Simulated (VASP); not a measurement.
Crystal: CaSe.

```
CELL_PARAMETERS angstrom
0.00000 2.96754 2.96754
2.96754 0.00000 2.96754
2.96754 2.96754 0.00000
ATOMIC_POSITIONS crystal
Ca 0.00000 0.00000 0.00000
Se 0.50000 0.50000 0.50000
```

Base run:

* Program: VASP 6.6.1
* Functional: HSE06
* Potentials or basis: VASP PAW PBE potentials, release 64 (Ca_sv, Se)
* Cutoff: 520 eV
* k mesh: 6 × 6 × 6
* Occupations: gaussian, width 0.01 eV
* Spin: no spin polarisation

Its results: band gap on the k mesh 3.01 eV (least direct gap 4.04 eV); pressure 0.2 GPa.

Problem. The run is repeated on the same cell with these changes: functional from HSE06 to PBE0; further incar settings from ALGO = Normal; EDIFF = 1e-06; NBANDS = 15 to ALGO = Normal; EDIFF = 1e-07; NBANDS = 15. What comes out?

Solution. Band gap on the k mesh 3.70 eV (least direct gap 4.75 eV); pressure 0.2 GPa.

Caveats: the PAW data sets were made with another functional, which shifts forces and pressure a little.

A k mesh can miss the band edges.

Wall time of the runs with 2 atoms in the input: HSE06 single point, 31 min; PBE0 single point, 32 min. They ran on one MPI rank of Intel Xeon Platinum 8488C (Sapphire Rapids). Each time covers all that its run computed. The hosts were shared with other jobs, which can slow a run.
